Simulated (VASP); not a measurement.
# Cr in VASP: notebook

Runs on Cr. Level: PBEsol. Tasks: single point, relaxation of cell and atoms.

Program: VASP 6.6.1. These are calculated values, not measurements. Logs are shortened: lines on timing, memory, paths and dates and some standing lists are left out, and cuts for length are marked.

### Step 1. The cell of the first run

It takes space group Im-3m (No. 229, cubic). The conventional cell has a = 2.814 Å, b = 2.814 Å, c = 2.814 Å, α = 90.00°, β = 90.00°, γ = 90.00°. Within 3.2 Å of Cr (site symmetry m-3m) lie 14 Cr at 2.44 to 2.81 Å.

### Step 2. Single point, PBEsol

Contents of INCAR:

```
SYSTEM = Cr
PREC = Accurate
ENCUT = 520
EDIFF = 1E-6
ISMEAR = 0
SIGMA = 0.1
LREAL = .FALSE.
LASPH = .TRUE.
NELM = 80
ALGO = Normal
ISIF = 2
LWAVE = .FALSE.
LCHARG = .FALSE.
GGA = PS
NBANDS = 19
```

Contents of KPOINTS:

```
Automatic mesh
0
G
  14 14 14
  0 0 0
```

Contents of POSCAR:

```
Cr
1.0
    2.8142887266      0.0000000000      0.0000000000
    0.0000000000      2.8142887266      0.0000000000
    0.0000000000      0.0000000000      2.8142887266
Cr
2
Direct
    0.0000000000      0.0000000000      0.0000000000
    0.5000000000      0.5000000000      0.5000000000
```

Potentials or basis: VASP PAW PBE potentials, release 64 (Cr_pv).

Run with:

```
$ cat potpaw_PBE.64/Cr_pv/POTCAR > POTCAR
$ mpirun -np 1 vasp_std > vasp.out
```

OUTCAR:

```text
SYSTEM = Cr
   PREC = Accurate
   ENCUT = 520
   EDIFF = 1E-6
   ISMEAR = 0
   LREAL = .FALSE.
   LASPH = .TRUE.
   NELM = 80
   ISIF = 2
   GGA = PS

 ion  position               nearest neighbor table
   1  0.000  0.000  0.000-   2 2.44   2 2.44   2 2.44   2 2.44   2 2.44   2 2.44   2 2.44   2 2.44

   2  0.500  0.500  0.500-   1 2.44   1 2.44   1 2.44   1 2.44   1 2.44   1 2.44   1 2.44   1 2.44

  LATTYP: Found a simple cubic cell.
 ALAT       =     2.8142887266

  Lattice vectors:

 A1 = (   2.8142887266,   0.0000000000,   0.0000000000)
 A2 = (   0.0000000000,   2.8142887266,   0.0000000000)
 A3 = (   0.0000000000,   0.0000000000,   2.8142887266)

Analysis of symmetry for initial positions (statically):
=====================================================================
 Subroutine PRICEL returns following result:

  LATTYP: Found a body centered cubic cell.
 ALAT       =     2.8142887266

  Lattice vectors:

 A1 = (   1.4071443633,   1.4071443633,  -1.4071443633)
 A2 = (  -1.4071443633,   1.4071443633,   1.4071443633)
 A3 = (   1.4071443633,  -1.4071443633,   1.4071443633)

   2 primitive cells build up your supercell.

 Routine SETGRP: Setting up the symmetry group for a
 simple cubic supercell.

 Subroutine GETGRP returns: Found 48 space group operations
 (whereof 48 operations were pure point group operations)
 out of a pool of 48 trial point group operations.

The static configuration has the point symmetry O_h .

Analysis of symmetry for dynamics (positions and initial velocities):
=====================================================================
 Subroutine PRICEL returns following result:

  LATTYP: Found a body centered cubic cell.
 ALAT       =     2.8142887266

  Lattice vectors:

 A1 = (   1.4071443633,   1.4071443633,  -1.4071443633)
 A2 = (  -1.4071443633,   1.4071443633,   1.4071443633)
 A3 = (   1.4071443633,  -1.4071443633,   1.4071443633)

   2 primitive cells build up your supercell.

 Routine SETGRP: Setting up the symmetry group for a
 simple cubic supercell.

 Subroutine GETGRP returns: Found 48 space group operations
 (whereof 48 operations were pure point group operations)
 out of a pool of 48 trial point group operations.

The dynamic configuration has the point symmetry O_h .

 Subroutine INISYM returns: Found 48 space group operations
 (whereof 48 operations are pure point group operations),
 and found     2 'primitive' translations

----------------------------------------------------------------------------------------

                                     Primitive cell

  volume of cell :      11.1449

  direct lattice vectors                    reciprocal lattice vectors
     1.407144363  1.407144363 -1.407144363     0.355329569  0.355329569  0.000000000
    -1.407144363  1.407144363  1.407144363    -0.000000000  0.355329569  0.355329569
     1.407144363 -1.407144363  1.407144363     0.355329569  0.000000000  0.355329569

  length of vectors
     2.437245531  2.437245531  2.437245531     0.502511895  0.502511895  0.502511895

  position of ions in fractional coordinates (direct lattice)
     0.000000000  0.000000000  0.000000000

  ion indices of the primitive-cell ions
   primitive index   ion index
                 1           1

----------------------------------------------------------------------------------------

 KPOINTS: Automatic mesh

Automatic generation of k-mesh.
 Grid dimensions read from file:
 generate k-points for:   14   14   14

 Generating k-lattice:

  Cartesian coordinates                     Fractional coordinates (reciprocal lattice)
     0.025380683  0.000000000  0.000000000     0.071428571  0.000000000  0.000000000
     0.000000000  0.025380683  0.000000000     0.000000000  0.071428571  0.000000000
     0.000000000  0.000000000  0.025380683     0.000000000  0.000000000  0.071428571

  Length of vectors
     0.025380683  0.025380683  0.025380683

  Shift w.r.t. Gamma in fractional coordinates (k-lattice)
     0.000000000  0.000000000  0.000000000

 Subroutine IBZKPT returns following result:
 ===========================================

 Found    120 irreducible k-points:

 Following reciprocal coordinates:
            Coordinates               Weight
  0.000000  0.000000  0.000000      1.000000
  0.071429  0.000000  0.000000      6.000000
  0.142857  0.000000  0.000000      6.000000
  0.214286  0.000000  0.000000      6.000000
  0.285714  0.000000  0.000000      6.000000
  0.357143  0.000000  0.000000      6.000000
[... 16 lines left out ...]
  0.285714  0.214286  0.000000     24.000000
  0.357143  0.214286  0.000000     24.000000
 [... further k-points ...]
   k-points           NKPTS =    120   k-points in BZ     NKDIM =    120   number of bands    NBANDS=     19
   number of dos      NEDOS =    301   number of ions     NIONS =      2
   total plane-waves  NPLWV =  13824
   dimension x,y,z NGX =    24 NGY =   24 NGZ =   24
   dimension x,y,z NGXF=    48 NGYF=   48 NGZF=   48
   ions per type =               2
   NGX,Y,Z   is equivalent  to a cutoff of  14.18, 14.18, 14.18 a.u.
   NGXF,Y,Z  is equivalent  to a cutoff of  28.35, 28.35, 28.35 a.u.
 SYSTEM =  Cr
   PREC   = accura    normal or accurate (medium, high low for compatibility)
   ISTART =      0    job   : 0-new  1-cont  2-samecut
   ICHARG =      2    charge: 1-file 2-atom 10-const
   ISPIN  =      1    spin polarized calculation?
   LNONCOLLINEAR =      F non collinear calculations
   LSORBIT =      F    spin-orbit coupling
   LASPH  =      T    aspherical Exc in radial PAW
   ENCUT  =  520.0 eV  38.22 Ry    6.18 a.u.   5.23  5.23  5.23*2*pi/ulx,y,z
   NELM   =     80;   NELMIN=  2; NELMDL= -5     # of ELM steps
   EDIFF  = 0.1E-05   stopping-criterion for ELM
   LREAL  =      F    real-space projection
   EDIFFG = 0.1E-04   stopping-criterion for IOM
   NSW    =      0    number of steps for IOM
   IBRION =     -1    ionic relax: 0-MD 1-quasi-New 2-CG
   NFREE  =      0    steps in history (QN), initial steepest desc. (CG)
   ISIF   =      2    stress and relaxation
   ISYM   =      2    0-nonsym 1-usesym 2-fastsym
   POTIM  = 0.5000    time-step for ionic-motion
   TEBEG  =    0.0;   TEEND  =   0.0 temperature during run
   PSTRESS=    0.0 pullay stress
   NELECT =      24.0000    total number of electrons
   NUPDOWN=      -1.0000    fix difference up-down
   EMIN   =  10.00;   EMAX   =-10.00  energy-range for DOS
   EFERMI =   0.00;   METHOD = LEGACY
   ISMEAR =     0;   SIGMA  =   0.10  broadening in eV -4-tet -1-fermi 0-gaus
   EFERMI_NEDOS =   21; number of points for ismear=-14 and -15
   IALGO  =     38    algorithm
   IMIX   =      4    mixing-type and parameters
     AMIX     =   0.40;   BMIX     =  1.00
     AMIX_MAG =   1.60;   BMIX_MAG =  1.00
  volume/ion in A,a.u.               =      11.14        75.21
  Fermi-wavevector in a.u.,A,eV,Ry     =   1.677941  3.170848 38.306996  2.815485
  Thomas-Fermi vector in A             =   2.762118
   LORBIT       =      0    0 simple, 1 ext, 2 COOP (PROOUT), +10 PAW based schemes
   GGA     = PS    functional components
   LHFCALC =     F    Hartree Fock is set to
   AEXX    =    0.0000 exact exchange contribution
   IVDW    =     0    specifies the selected vdW correction
   LEPSILON=     F    determine dielectric tensor
   LRPA    =     F    only Hartree local field effects (RPA)
 non-spin polarized calculation
 Gauss-broadening in eV      SIGMA  =   0.10
  energy-cutoff  :      520.00
  volume of cell :       22.29
 maximum number of plane-waves:       624
 NGX is ok and might be reduce to    24
   NGX = 11   NGY = 11   NGZ = 11

 number of electron      24.0000016 magnetization

 Free energy of the ion-electron system (eV)
  ---------------------------------------------------
  ext. energy  EPLUGINS =         0.00000000
  ---------------------------------------------------
  free energy    TOTEN  =       -20.48984283 eV

  energy without entropy =      -20.48282399  energy(sigma->0) =      -20.48633341

 E-fermi :  11.3767     XC(G=0): -14.0456

 val. band max:       11.3766255789   @ k =   0.2143   0.2143   0.0000
 cond. band min:      11.3836387439   @ k =   0.4286   0.1429   0.0000
 fundamental gap:      0.0070131650
 Fermi energy:        11.3766678231

 k-point     1 :       0.0000    0.0000    0.0000
  band No.  band energies     occupation
      1     -31.8996      2.00000
      2     -31.8996      2.00000
      3     -31.8996      2.00000
      4     -31.1913      2.00000
      5     -31.1913      2.00000
      6     -31.1913      2.00000
[... 11 lines left out ...]
     18      18.4447      0.00000
     19      18.4460      0.00000

 k-point     2 :       0.0714    0.0000    0.0000
  band No.  band energies     occupation
      1     -31.9004      2.00000
      2     -31.8902      2.00000
      3     -31.8902      2.00000
      4     -31.2105      2.00000
      5     -31.1996      2.00000
      6     -31.1996      2.00000
[... 11 lines left out ...]
     18      18.4446      0.00000
     19      18.4460      0.00000

 k-point     3 :       0.1429    0.0000    0.0000
  band No.  band energies     occupation
      1     -31.9015      2.00000
      2     -31.8625      2.00000
      3     -31.8625      2.00000
      4     -31.2653      2.00000
      5     -31.2242      2.00000
      6     -31.2242      2.00000
[... 11 lines left out ...]
     18      18.4441      0.00000
     19      18.4459      0.00000

 k-point     4 :       0.2143    0.0000    0.0000
  band No.  band energies     occupation
      1     -31.8988      2.00000
      2     -31.8182      2.00000
      3     -31.8182      2.00000
      4     -31.3485      2.00000
      5     -31.2641      2.00000
      6     -31.2641      2.00000
[... 407 lines left out ...]
     18      18.4440      0.00000
     19      18.4458      0.00000

 k-point    23 :       0.2857    0.2143    0.0000
  band No.  band energies     occupation
      1     -32.0565      2.00000
      2     -31.7225      2.00000
      3     -31.7055      2.00000
      4     -31.5577      2.00000
      5     -31.3596      2.00000
      6     -31.2055      2.00000
[... 11 lines left out ...]
     18      17.9618      0.00000
     19      18.4457      0.00000

 k-point    24 :       0.3571    0.2143    0.0000
  band No.  band energies     occupation
      1     -32.0627      2.00000
      2     -31.8315      2.00000
      3     -31.6501      2.00000
      4     -31.4815      2.00000
      5     -31.4093      2.00000
      6     -31.2356      2.00000
[... 11 lines left out ...]
     18      16.5056      0.00000
     19      18.4455      0.00000

 [... further k-points ...]
[... 5 lines left out ...]
  --------------------------------------------------------------------------------------
  -------------------------------------------------------------------------------------
  Total       -0.0714419     -0.0714419     -0.0714419     -0.0000000     -0.0000000      0.0000000
  in kB       -5.1352018     -5.1352018     -5.1352018     -0.0000000     -0.0000000      0.0000000
  external PRESSURE =      -5.1352018 kB  Pullay stress =       0.0000000 kB

 VOLUME and BASIS-vectors are now :
 -----------------------------------------------------------------------------
  energy-cutoff  :      520.00
  volume of cell :       22.29
      direct lattice vectors                 reciprocal lattice vectors
     2.814288727  0.000000000  0.000000000     0.355329569  0.000000000  0.000000000
     0.000000000  2.814288727  0.000000000     0.000000000  0.355329569  0.000000000
     0.000000000  0.000000000  2.814288727     0.000000000  0.000000000  0.355329569

 POSITION                                       TOTAL-FORCE (eV/Angst)
 -----------------------------------------------------------------------------------
      0.00000      0.00000      0.00000        -0.000000     -0.000000     -0.000000
      1.40714      1.40714      1.40714         0.000000      0.000000      0.000000
 -----------------------------------------------------------------------------------
    total drift:                                0.000000      0.000000     -0.000000

  FREE ENERGIE OF THE ION-ELECTRON SYSTEM (eV)
  ---------------------------------------------------
  free  energy   TOTEN  =       -20.4898428308 eV

  energy  without entropy=      -20.4828239854  energy(sigma->0) =      -20.48633341
```

Wall time 14 s (1 thread of Intel Xeon 6975P-C (Granite Rapids), shared host); peak memory 0.16 GiB.

What came out:

```yaml
Free_energy: -20.4898 eV
Pressure: -0.5 GPa
Band_gap_on_the_k_mesh: zero (band 12 reaches 12.53 eV, above the bottom of band 13 at 10.92 eV)
```

Levels at points of the mesh, in eV from the Fermi level:
```
           k point  band 9  band 10  band 11  band 12  band 13  band 14  band 15  band 16
(0.00, 0.00, 0.00)   -4.61    -0.99    -0.99    -0.99     1.13     1.13     2.56     2.56
(0.50, 0.00, 0.00)   -1.99    -1.99    -0.46    -0.46    -0.46    -0.46     0.68     0.68
(0.50, 0.50, 0.00)   -2.63    -2.63     1.15     1.15     1.17     1.17     1.49     1.49
(0.50, 0.50, 0.50)   -2.46    -2.46    -2.46    -2.46     1.56     1.56     1.56     1.56
```

Caveat: the PAW data sets were made with another functional, which shifts forces and pressure a little; the run has no spin polarisation.

(Part 1 of 2 ends here.)
